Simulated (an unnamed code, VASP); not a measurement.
InSb: VASP beside the unnamed code

```
In Sb
1.0
     0.03303    3.25950    3.25088
     3.33328   -0.01479    3.29870
     3.30514    3.27918    0.01335
In Sb
1 1
Direct
  0.00302 0.99880 0.00109
  0.74698 0.75120 0.74891
```

Change from the starting cell: all atoms moved at random, sigma 0.02 Å a component, cell strained at random, sigma 0.03.

Alike in both runs: task single point; functional PBE; k mesh 10 × 10 × 10; occupations gaussian, width 0.15 eV; no spin polarisation.

|  | VASP | unnamed code |
| --- | --- | --- |
| version | VASP 6.6.1 | unnamed code |
| potentials or method | VASP PAW PBE potentials, release 64 (In_d, Sb) | scalar-relativistic, plane waves, PAW |
| plane-wave cutoff (eV) | 500 | 420 |
| valence electrons in the cell | 18 | 28 |

|  | VASP | unnamed code | unnamed code less VASP |
| --- | --- | --- | --- |
| gap on the k mesh at the Fermi level (eV) | none | none | - |
| pressure (GPa) | 1.3 | 1.3 | +0.02 |
| traceless stress, the component that is largest in VASP (GPa) | -1.28 | -1.28 | +0.002 |
| rms of the force components (eV/Å) | 0.196 | 0.195 | -0.0005 |

Atom by atom the forces differ by 0.001 eV/Å (rms over components). A gap of «none» marks a metal or a gap that the smearing closes. VASP's potentials hold 18 valence electrons a cell and the unnamed code's 28, so a difference there can come from the potentials and not from the codes.

Spin-orbit coupling is off throughout.

Time and hardware:

- unnamed code: 49 s of wall time on 1 thread of an Intel Xeon Platinum 8259CL (Skylake/Cascade Lake), started by `dft run input.yaml --threads 1 --pin off --max-ram 2560MiB --backend cpu --events-out ev --progress --plain --runs-dir out`.

Each time is that of a single run on a host shared with other jobs, which can slow it. A time includes anything else that the run computed. The unnamed code was a development build. These times show the scale of the cost.
